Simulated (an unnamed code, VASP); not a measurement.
# One calculation of GaH3, two programs

INCAR

```
SYSTEM = GaH3
PREC = Accurate ; ENCUT = 600
EDIFF = 1E-7 ; ISMEAR = 0
SIGMA = 0.1 ; LREAL = .FALSE.
LASPH = .TRUE. ; NELM = 100
ALGO = Normal ; ISIF = 3
LWAVE = .FALSE. ; LCHARG = .FALSE.
GGA = PE ; IBRION = 2
NSW = 90 ; EDIFFG = -0.04
```

The input KPOINTS:

```
regular mesh
0
G
  6 6 6
  0 0 0
```

The input POSCAR:

```
GaH3
1.0
    4.8195632876      0.0000000000      0.0000000000
   -2.4097816438      4.1738642422      0.0000000000
    0.0000000000      0.0000000000      3.0283659091
Ga H
2 6
Direct
    0.6666666667      0.3333333333      0.2500000000
    0.3333333333      0.6666666667      0.7500000000
    0.1818941420      0.3637882841      0.2500000000
    0.1818941420      0.8181058580      0.2500000000
    0.6362117159      0.8181058580      0.2500000000
    0.3637882841      0.1818941420      0.7500000000
    0.8181058580      0.1818941420      0.7500000000
    0.8181058580      0.6362117159      0.7500000000
```

Input for the unnamed code:

```yaml
crystal:
  lattice:
    - [4.8195632876, 0.0, 0.0]
    - [-2.4097816438, 4.1738642422, 0.0]
    - [0.0, 0.0, 3.0283659091]
  atoms:
    - { symbol: Ga, position: [0.6666666667, 0.3333333333, 0.25] }
    - { symbol: Ga, position: [0.3333333333, 0.6666666667, 0.75] }
    - { symbol: H, position: [0.181894142, 0.3637882841, 0.25] }
    - { symbol: H, position: [0.181894142, 0.818105858, 0.25] }
    - { symbol: H, position: [0.6362117159, 0.818105858, 0.25] }
    - { symbol: H, position: [0.3637882841, 0.181894142, 0.75] }
    - { symbol: H, position: [0.818105858, 0.181894142, 0.75] }
    - { symbol: H, position: [0.818105858, 0.6362117159, 0.75] }
basis:
  ecutwfc: 420
kpoints:
  mp_grid: { grid: [6, 6, 6] }
hamiltonian:
  xc: pbe
scf:
  occupations: { method: gaussian, width: 0.1 }
  lower_state_search: "off"
output:
  forces: true
  stress: true
  eigenvalues: true
relax:
  adjacent_minimum: "off"
  f_tol: 0.04
  max_steps: 70
  cell: { stress_tol: 0.4 }
```

Change from the starting cell: species swapped into the La3Mg type (P6_3/mmc, No. 194).

Alike in both runs: task relaxation of cell and atoms; functional PBE; k mesh 6 × 6 × 6; occupations gaussian, width 0.1 eV; no spin polarisation.

|  | VASP | unnamed code |
| --- | --- | --- |
| version | VASP 6.6.1 | unnamed code |
| potentials or method | VASP PAW PBE potentials, release 64 (Ga_d, H), cutoff 600 eV | scalar-relativistic, plane waves, PAW |
| valence electrons in the cell | 32 | 32 |

```tsv
	VASP	unnamed code	unnamed code less VASP
gap on the k mesh at the Fermi level, each at its own relaxed structure (eV)	none	none	-
relaxed volume (Å³/atom)	11.46	14.88	+3.428
relaxed length of the cell vector where the two differ most in proportion (Å)	6.532	7.437	+0.9047
```

A gap of «none» marks a metal or a gap that the smearing closes. One of these differences is far larger than is usual between the two programs; its cause wasn't traced.

Noted on VASP's run: the volume moved by over 15 %.

Cost of the runs:

|  | unnamed code | VASP |
| --- | --- | --- |
| wall time | 144 s | not given |
| run on | 1 thread | 1 core |
| processor | Arm Neoverse N1 | virtual AMD Turin |
| launch command | `dft run input.yaml --threads 1 --pin off --max-ram 2048MiB --backend cpu --events-out ev --progress --plain --runs-dir out` | `mpirun -np 1 vasp_std > vasp.out` |

Each time is that of a single run on a shared host, so it is rough. The unnamed code's time covers its whole relaxation, of 20 steps. The unnamed code was a development build.
